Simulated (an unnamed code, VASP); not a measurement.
**Zr2Si: VASP beside the unnamed code**

```
CELL_PARAMETERS angstrom
0.00000 3.18858 3.18858
3.18858 0.00000 3.18858
3.18858 3.18858 0.00000
ATOMIC_POSITIONS crystal
Zr 0.75000 0.75000 0.75000
Zr 0.25000 0.25000 0.25000
Si 0.00000 0.00000 0.00000
```

Alike in both runs: functional PBE; k mesh 6 × 6 × 6; occupations gaussian, width 0.1 eV; no spin polarisation.

The unnamed code relaxed the structure, and its values are those at the end. VASP's run is a single point on that final structure, the one shown.

|  | VASP | unnamed code |
| --- | --- | --- |
| version | VASP 6.6.1 | unnamed code |
| potentials or method | VASP PAW PBE potentials, release 64 (Zr_sv, Si), cutoff 520 eV | scalar-relativistic, plane waves, PAW |
| valence electrons in the cell | 28 | 28 |

```tsv
	VASP	unnamed code	unnamed code less VASP
gap on the k mesh at the Fermi level (eV)	none	none	-
pressure (GPa)	0.1	0.1	-0.03
```

A gap of «none» marks a metal or a gap that the smearing closes. With one functional, cell and mesh, what is left measures potentials, basis and numerics.

Cost of the runs:

- unnamed code: 3.9 s of wall time on 1 thread of an Intel Xeon Platinum 8488C (Sapphire Rapids), started by `dft run input.yaml --threads 1 --pin off --max-ram 2560MiB --backend cpu --events-out ev --progress --plain --runs-dir out`.

Each time is that of a single run on a host shared with other jobs, which can slow it. The unnamed code's time covers its whole relaxation, of 5 steps. The unnamed code was a development build. These times show the scale of the cost.
